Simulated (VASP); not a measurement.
# Li4FeSi2O8 (a cell with a defect) in VASP: notebook

Li4FeSi2O8 (a cell with a defect) is run at these levels: PBE; tasks: single point.

Program: VASP 6.6.1. These are calculated values, not measurements. Logs are shortened: lines on timing, memory, paths and dates and some standing lists are left out, and cuts for length are marked.

### 1 The cell of the first run

The cell holds a defect, 15 atoms: a = 6.153 Å, b = 5.305 Å, c = 4.893 Å, α = 90.50°, β = 90.02°, γ = 89.93°.

### 2 Single point, PBE, collinear spin, ferromagnetic start

Input file INCAR:

```
SYSTEM = Li4FeSi2O8
ALGO = Normal
EDIFF = 1E-6
ENCUT = 520
GGA = PE
ISIF = 2
ISMEAR = -1
ISPIN = 2
LASPH = .True.
LCHARG = .True.
LELF = .True.
LMAXMIX = 4
LORBIT = 11
LREAL = Auto
LVHAR = .True.
LWAVE = .False.
MAGMOM = 0 0 0 0 3.53 0 0 0.08 0.14 0.02 0.1 0.19 0.07 0.13 0.21
NBANDS = 55
NELECT = 77.0
NELM = 150
PREC = Accurate
SIGMA = 0.1
```

Input file KPOINTS:

```
Automatic mesh
0
Gamma
  3 4 4
  0.5 0 0
```

Input file POSCAR:

```
Li4FeSi2O8
1.0
    6.1531600000      0.0039490000     -0.0011770000
    0.0033660000      5.3045170000     -0.0229850000
   -0.0009320000     -0.0213560000      4.8925010000
Li Fe Si O
4 1 2 8
Direct
    0.2329110000      0.3437470000      0.0326420000
    0.2519540000      0.6692810000      0.5126640000
    0.7719480000      0.3024120000      0.0129110000
    0.7466700000      0.6423990000      0.4830370000
    0.9879880000      0.1982880000      0.5412730000
    0.9901900000      0.8131860000      0.9907290000
    0.4940320000      0.1632540000      0.4864860000
    0.2358890000      0.6748830000      0.9144130000
    0.2627000000      0.3471660000      0.3634420000
    0.8043660000      0.7029000000      0.8852480000
    0.6936550000      0.3078610000      0.3611900000
    0.0020380000      0.1075840000      0.8820980000
    0.4914370000      0.8869870000      0.4243010000
    0.5128460000      0.1879310000      0.8232310000
    0.0116560000      0.8342870000      0.3754440000
```

Potentials or basis: VASP PAW PBE potentials, release 64 (Li_sv, Fe, Si, O).

On the command line:

```
cat potpaw_PBE.64/Li_sv/POTCAR potpaw_PBE.64/Fe/POTCAR potpaw_PBE.64/Si/POTCAR potpaw_PBE.64/O/POTCAR > POTCAR
mpirun -np 1 vasp_std > vasp.out
```

OUTCAR:

```text
SYSTEM = Li4FeSi2O8
   EDIFF = 1E-6
   ENCUT = 520
   GGA = PE
   ISIF = 2
   ISMEAR = -1
   ISPIN = 2
   LASPH = .True.
   LORBIT = 11
   LREAL = Auto
   NELECT = 77.0
   NELM = 150
   PREC = Accurate

 ion  position               nearest neighbor table
   1  0.233  0.344  0.033-   9 1.63   8 1.85  12 2.03  14 2.16
   2  0.252  0.669  0.513-  15 1.85   9 1.85  13 1.92   8 1.97
   3  0.772  0.302  0.013-  11 1.77  12 1.86  14 1.94  10 2.23   5 2.72
   4  0.747  0.642  0.483-  11 1.90  15 2.00  10 2.02  13 2.06   5 2.80
   5  0.988  0.198  0.541-  12 1.74   9 2.06  15 2.09  11 2.10   3 2.72   4 2.80   6 3.01   7 3.06
                             7 3.13
   6  0.990  0.813  0.991-  10 1.38  12 1.66   8 1.72  15 1.89   5 3.01
   7  0.494  0.163  0.486-  13 1.49  11 1.58  14 1.66   9 1.83   5 3.06   5 3.13
   8  0.236  0.675  0.914-   6 1.72   1 1.85   2 1.97
   9  0.263  0.347  0.363-   1 1.63   7 1.83   2 1.85   5 2.06
  10  0.804  0.703  0.885-   6 1.38   4 2.02   3 2.23
  11  0.694  0.308  0.361-   7 1.58   3 1.77   4 1.90   5 2.10
  12  0.002  0.108  0.882-   6 1.66   5 1.74   3 1.86   1 2.03
  13  0.491  0.887  0.424-   7 1.49   2 1.92   4 2.06
  14  0.513  0.188  0.823-   7 1.66   3 1.94   1 2.16
  15  0.012  0.834  0.375-   2 1.85   6 1.89   4 2.00   5 2.09

  LATTYP: Found a triclinic cell.
 ALAT       =     5.3045678659
 B/A-ratio  =     0.9223272889
 C/A-ratio  =     1.1599741082
 COS(alpha) =     0.0003845771
 COS(beta)  =     0.0012771539
 COS(gamma) =     0.0086981016

  Lattice vectors:

 A1 = (  -0.0033660000,  -5.3045170000,   0.0229850000)
 A2 = (  -0.0009320000,  -0.0213560000,   4.8925010000)
 A3 = (  -6.1531600000,  -0.0039490000,   0.0011770000)

Analysis of symmetry for initial positions (statically):
=====================================================================
 Subroutine PRICEL returns:
 Original cell was already a primitive cell.

 Routine SETGRP: Setting up the symmetry group for a
 triclinic supercell.

 Subroutine GETGRP returns: Found  1 space group operations
 (whereof  1 operations were pure point group operations)
 out of a pool of  2 trial point group operations.

The static configuration has the point symmetry C_1 .

Analysis of symmetry for dynamics (positions and initial velocities):
=====================================================================
 Subroutine PRICEL returns:
 Original cell was already a primitive cell.

 Routine SETGRP: Setting up the symmetry group for a
 triclinic supercell.

 Subroutine GETGRP returns: Found  1 space group operations
 (whereof  1 operations were pure point group operations)
 out of a pool of  2 trial point group operations.

The dynamic configuration has the point symmetry C_1 .

Analysis of structural, dynamic, and magnetic symmetry:
=====================================================================
 Subroutine PRICEL returns:
 Original cell was already a primitive cell.

 Routine SETGRP: Setting up the symmetry group for a
 triclinic supercell.

 Subroutine GETGRP returns: Found  1 space group operations
 (whereof  1 operations were pure point group operations)
 out of a pool of  2 trial point group operations.

The overall configuration has the point symmetry C_1 .

 Subroutine INISYM returns: Found  1 space group operations
 (whereof  1 operations are pure point group operations),
 and found     1 'primitive' translations

----------------------------------------------------------------------------------------

                                     Primitive cell

  volume of cell :     159.6859

  direct lattice vectors                    reciprocal lattice vectors
     6.153160000  0.003949000 -0.001177000     0.162518193 -0.000102994  0.000030509
     0.003366000  5.304517000 -0.022985000    -0.000120833  0.188522220  0.000822885
    -0.000932000 -0.021356000  4.892501000     0.000038530  0.000885654  0.204398313

  length of vectors
[... 109 lines left out ...]
   LREAL  =      T    real-space projection
   EDIFFG = 0.1E-04   stopping-criterion for IOM
   NSW    =      0    number of steps for IOM
   IBRION =     -1    ionic relax: 0-MD 1-quasi-New 2-CG
   NFREE  =      0    steps in history (QN), initial steepest desc. (CG)
   ISIF   =      2    stress and relaxation
   ISYM   =      2    0-nonsym 1-usesym 2-fastsym
   POTIM  = 0.5000    time-step for ionic-motion
   TEBEG  =    0.0;   TEEND  =   0.0 temperature during run
   PSTRESS=    0.0 pullay stress
   NELECT =      77.0000    total number of electrons
   NUPDOWN=      -1.0000    fix difference up-down
   EMIN   =  10.00;   EMAX   =-10.00  energy-range for DOS
   EFERMI =   0.00;   METHOD = LEGACY
   ISMEAR =    -1;   SIGMA  =   0.10  broadening in eV -4-tet -1-fermi 0-gaus
   EFERMI_NEDOS =   21; number of points for ismear=-14 and -15
   IALGO  =     38    algorithm
   IMIX   =      4    mixing-type and parameters
     AMIX     =   0.40;   BMIX     =  1.00
     AMIX_MAG =   1.60;   BMIX_MAG =  1.00
  volume/ion in A,a.u.               =      10.65        71.84
  Fermi-wavevector in a.u.,A,eV,Ry     =   1.283757  2.425949 22.422843  1.648032
  Thomas-Fermi vector in A             =   2.415991
   LORBIT       =     11    0 simple, 1 ext, 2 COOP (PROOUT), +10 PAW based schemes
   GGA     = PE    functional components
   LHFCALC =     F    Hartree Fock is set to
   AEXX    =    0.0000 exact exchange contribution
   IVDW    =     0    specifies the selected vdW correction
   LEPSILON=     F    determine dielectric tensor
   LRPA    =     F    only Hartree local field effects (RPA)
 spin polarized calculation
  energy-cutoff  :      520.00
  volume of cell :      159.69
 maximum number of plane-waves:      4313
 NGX is ok and might be reduce to    48
   NGX = 23   NGY = 19   NGZ = 19

 number of electron      77.0000014 magnetization       4.9717396

 Free energy of the ion-electron system (eV)
  ---------------------------------------------------
  ext. energy  EPLUGINS =         0.00000000
  ---------------------------------------------------
  free energy    TOTEN  =       -91.28470085 eV

  energy without entropy =      -91.15796587  energy(sigma->0) =      -91.22133336

 E-fermi :   2.4022     XC(G=0):  -9.8108

 val. band max:        2.3314319289   @ k =   0.5000   0.5000   0.2500
 cond. band min:       2.5086315391   @ k =   0.1667   0.5000   0.5000
 fundamental gap:      0.1771996102
 Fermi energy:         2.4022218790

 spin component 1

 k-point     1 :       0.1667    0.0000   -0.0000
  band No.  band energies     occupation
      1     -41.6156      1.00000
      2     -41.5845      1.00000
      3     -40.7792      1.00000
      4     -40.4007      1.00000
      5     -17.9316      1.00000
      6     -17.2498      1.00000
[... 1261 lines left out ...]
     49      10.9623      0.00000
     50      11.8753      0.00000

 [... further k-points ...]

 spin component 2

 k-point     1 :       0.1667    0.0000   -0.0000
  band No.  band energies     occupation
      1     -41.6135      1.00000
      2     -41.5838      1.00000
      3     -40.7751      1.00000
      4     -40.3981      1.00000
      5     -17.6503      1.00000
      6     -17.0809      1.00000
[... 1261 lines left out ...]
     49      11.1738      0.00000
     50      12.0898      0.00000

 [... further k-points ...]

 [bands above 50 left out]

------------------------ aborting loop because EDIFF is reached ----------------------------------------

  FORCE on cell =-STRESS in cart. coord.  units (eV):
  Direction    XX          YY          ZZ          XY          YZ          ZX
  --------------------------------------------------------------------------------------
  -------------------------------------------------------------------------------------
  Total       18.4704687     20.4800610     16.5685333     11.5566401      1.6249386      3.2639130
  in kB      185.3198451    205.4826972    166.2371467    115.9512941     16.3035048     32.7478349
  external PRESSURE =     185.6798963 kB  Pullay stress =       0.0000000 kB

 VOLUME and BASIS-vectors are now :
 -----------------------------------------------------------------------------
  energy-cutoff  :      520.00
  volume of cell :      159.69
      direct lattice vectors                 reciprocal lattice vectors
     6.153160000  0.003949000 -0.001177000     0.162518193 -0.000102994  0.000030509
     0.003366000  5.304517000 -0.022985000    -0.000120833  0.188522220  0.000822885
    -0.000932000 -0.021356000  4.892501000     0.000038530  0.000885654  0.204398313

 POSITION                                       TOTAL-FORCE (eV/Angst)
 -----------------------------------------------------------------------------------
      1.43427      1.82363      0.15153         0.895102     -0.055419     -2.510717
      1.55209      3.54026      2.49253         0.804285      0.571259      0.279949
      4.75093      1.60692      0.05531        -1.263326      0.555493     -0.837283
      4.59609      3.40025      2.34761        -0.726888      1.212924      0.335560
      6.07941      1.04416      2.64246         0.469887     -0.418958     -4.017472
      6.09461      4.29631      4.82729        14.356475      3.608675      6.528490
      3.03995      0.85755      2.37580        -2.841779      3.237912      3.395132
      1.45288      3.56133      4.45798        -3.019217      0.772403      0.096138
      1.61726      1.83482      1.76985         0.330143     -2.363244      3.591271
      4.95093      3.71282      4.31397       -11.396213     -7.215665     -4.615168
      4.26887      1.62808      1.75923         3.725322      1.649716     -0.293393
      0.01208      0.55185      4.31319         0.518562      1.035655      2.587315
      3.02648      4.69792      2.05493        -0.103983     -4.970975     -1.515525
      3.15549      0.98133      4.02274        -0.426786      1.158586     -0.587469
      0.07418      4.41752      1.81767        -1.321583      1.221640     -2.436828
 -----------------------------------------------------------------------------------
    total drift:                                0.006889     -0.002564     -0.005179

  FREE ENERGIE OF THE ION-ELECTRON SYSTEM (eV)
  ---------------------------------------------------
  free  energy   TOTEN  =       -91.2847008479 eV

  energy  without entropy=      -91.1579658736  energy(sigma->0) =      -91.22133336

 total charge

# of ion       s       p       d       tot
------------------------------------------
    1        2.046   0.099   0.000   2.145
    2        2.036   0.080   0.000   2.116
    3        2.035   0.080   0.000   2.115
    4        2.025   0.061   0.000   2.086
    5        0.384   0.492   6.038   6.915
    6        0.726   1.123   0.000   1.849
    7        0.699   1.080   0.000   1.779
    8        1.565   3.484   0.000   5.048
    9        1.562   3.529   0.000   5.090
   10        1.586   3.715   0.000   5.301
   11        1.561   3.641   0.000   5.202
   12        1.562   3.638   0.000   5.200
   13        1.570   3.627   0.000   5.197
   14        1.563   3.504   0.000   5.067
   15        1.559   3.460   0.000   5.020
--------------------------------------------------
tot         22.477  31.614   6.038  60.129

 magnetization (x)

# of ion       s       p       d       tot
------------------------------------------
    1        0.001   0.001   0.000   0.002
    2        0.000   0.001   0.000   0.001
    3        0.000   0.001   0.000   0.001
    4        0.000   0.000   0.000   0.000
    5        0.027   0.068   3.611   3.706
    6        0.000   0.005   0.000   0.005
    7       -0.000  -0.000   0.000  -0.000
    8        0.001   0.074   0.000   0.075
    9        0.004   0.132   0.000   0.136
   10        0.000   0.023   0.000   0.023
   11        0.004   0.091   0.000   0.096
   12        0.006   0.169   0.000   0.174
   13        0.001   0.083   0.000   0.084
   14        0.002   0.134   0.000   0.136
   15        0.007   0.180   0.000   0.187
--------------------------------------------------
tot          0.055   0.959   3.611   4.625
```

Wall time 9.7 min (1 thread of Intel Xeon 6975P-C (Granite Rapids), shared host); peak memory 0.48 GiB.

Results:

```
Free energy                                           : -91.2847 eV
Largest force                                         : 16.179 eV/Å
Net moment                                            : 4.97 μB per cell
Site moments                                          : Li +0.00; Fe +3.71; Si +0.01, -0.00; O +0.07, +0.14, +0.02, +0.10, +0.17, +0.08, +0.19 (each value once) μB
Valence electrons inside the program's atomic spheres : Li 2.15, 2.12, 2.09 (each value once); Fe 6.92; Si 1.85, 1.78; O 5.05, 5.09, 5.30, 5.20, 5.07, 5.02 (each value once)
```

Forces in eV/Å, atoms in the order of the input:
```
Li    0.895  -0.055  -2.511
Li    0.804   0.571   0.280
Li   -1.263   0.555  -0.837
Li   -0.727   1.213   0.336
Fe    0.470  -0.419  -4.017
Si   14.356   3.609   6.528
Si   -2.842   3.238   3.395
O    -3.019   0.772   0.096
O     0.330  -2.363   3.591
O   -11.396  -7.216  -4.615
O     3.725   1.650  -0.293
O     0.519   1.036   2.587
O    -0.104  -4.971  -1.516
O    -0.427   1.159  -0.587
O    -1.322   1.222  -2.437
```

Caveat: the cell carries a net charge on a neutralising background, which shifts energy and pressure; the cell is charged against a uniform background, so pressure and absolute levels hang on convention; the cutoff is under 1.25 times the usual one of these potentials, so pressure, stress and relaxed cells hold a basis-set (Pulay) error; only a ferromagnetic start was run, and an antiferromagnetic order may lie lower in energy.

### 3 Single point, PBE

Input file INCAR:

```
SYSTEM = Li4FeSi2O8
ALGO     = Normal         ! electronic algorithm
EDIFF    = 1E-6           ! SCF threshold, eV
ENCUT    = 520            ! plane-wave cutoff, eV
GGA      = PE             ! functional
ISIF     = 2              ! what is computed and relaxed
ISMEAR   = -1             ! smearing method
LASPH    = .True.         ! aspherical terms in the spheres
LCHARG   = .False.        ! write CHGCAR
LREAL    = Auto         
LWAVE    = .False.        ! write WAVECAR
NBANDS   = 51             ! bands
NELECT   = 77.0         
NELM     = 100            ! most SCF steps
PREC     = Accurate       ! precision mode
SIGMA    = 0.1            ! smearing width, eV
```

KPOINTS is that of step 2.

POSCAR is that of step 2.

Potentials or basis: VASP PAW PBE potentials, release 64 (Li_sv, Fe, Si, O).

On the command line:

```
cat potpaw_PBE.64/Li_sv/POTCAR potpaw_PBE.64/Fe/POTCAR potpaw_PBE.64/Si/POTCAR potpaw_PBE.64/O/POTCAR > POTCAR
mpirun -np 1 vasp_std > vasp.out
```

Run time: 4.5 min. Hardware: 1 thread of Intel Xeon 6975P-C (Granite Rapids), shared host; peak memory 0.31 GiB.

It converged, with:

```yaml
Free_energy: -89.3145 eV
Largest_force: 15.946 eV/Å
```

Forces in eV/Å, atoms in the order of the input:
```
Li    0.859  -0.113  -2.557
Li    0.822   0.587   0.280
Li   -1.244   0.542  -0.888
Li   -0.713   1.133   0.340
Fe    0.507  -0.884  -3.378
Si   14.200   3.579   6.309
Si   -2.720   2.949   3.505
O    -3.004   0.732   0.187
O     0.153  -2.328   3.673
O   -11.332  -7.193  -4.566
O     3.736   1.711  -0.386
O     0.607   1.299   1.685
O    -0.131  -5.013  -1.548
O    -0.456   1.208  -0.580
O    -1.285   1.791  -2.075
```

Levels at points of the mesh, in eV from the Fermi level:
```tsv
k point	band 36	band 37	band 38	band 39	band 40	band 41
(0.50, 0.00, 0.00)	-0.47	-0.38	-0.23	-0.01	0.07	0.31
(0.50, 0.50, 0.00)	-0.44	-0.31	-0.22	-0.04	0.05	0.50
(0.50, 0.00, 0.50)	-0.47	-0.35	-0.16	0.00	0.04	0.49
(0.50, 0.50, 0.50)	-0.54	-0.40	-0.24	0.03	0.14	0.57
```

Caveat: the cell carries a net charge on a neutralising background, which shifts energy and pressure; the cell is charged against a uniform background, so pressure and absolute levels hang on convention; the cutoff is under 1.25 times the usual one of these potentials, so pressure, stress and relaxed cells hold a basis-set (Pulay) error; an odd number of electrons without spin polarisation forces a metal; a magnetic or distorted state may lie lower; the run has no spin polarisation; semilocal functionals often make such compounds metallic where correlation or magnetic order opens a gap, which also shifts bond lengths. Spin polarisation is off, so any magnetic state and its effect on volume and gap are missing.
